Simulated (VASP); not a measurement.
A run of VASP 6.6.1 is set up as follows.

File INCAR:

```
PREC = Accurate
ENCUT = 500
EDIFF = 1E-7
ISMEAR = -1
SIGMA = 0.1
LREAL = F
LASPH = T
NELM = 120
ALGO = Normal
ISIF = 3
LWAVE = F
LCHARG = F
GGA = RP
IBRION = 2
NSW = 80
EDIFFG = -0.01
GGA_COMPAT = F
NELMIN = 4
```

KPOINTS

```
regular mesh
0
Gamma
  11 11 11
```

POSCAR

```
Y
1.0
   -2.0208580385      2.0208580385      2.0208580385
    2.0208580385     -2.0208580385      2.0208580385
    2.0208580385      2.0208580385     -2.0208580385
Y
1
Direct
    0.0000000000      0.0000000000      0.0000000000
```

Potentials or basis: VASP PAW PBE potentials, release 64 (Y_sv).

Command:

```console
$ cat potpaw_PBE.64/Y_sv/POTCAR > POTCAR
$ mpirun -np 1 vasp_std > vasp.out
```

Problem. Estimate the space group after relaxing (to 0.1 Å).

Solution. Im-3m (No. 229).

Problem. What does it give for the relaxed cell?

Solution. a = 3.548 Å, b = 3.548 Å, c = 3.548 Å, α = 109.47°, β = 109.47°, γ = 109.47°.

Problem. What does it give for the relaxed volume?

Solution. 34.39 Å³/atom.

Problem. What does it give for the band gap on the k mesh?

Solution. Zero (an odd number of electrons rules out a gap without spin polarisation).

Final structure:
```xyz
1
Lattice="-2.0486 2.0486 2.0486 2.0486 -2.0486 2.0486 2.0486 2.0486 -2.0486" Properties=species:S:1:pos:R:3 pbc="T T T"
Y     0.0000    0.0000    0.0000
```

Caveat: the PAW data sets were made with another functional, which shifts forces and pressure a little.

The RPBE cell relaxation behind this took 40 s of wall time on one MPI rank of Intel Xeon 8481C. The host was shared with other jobs.
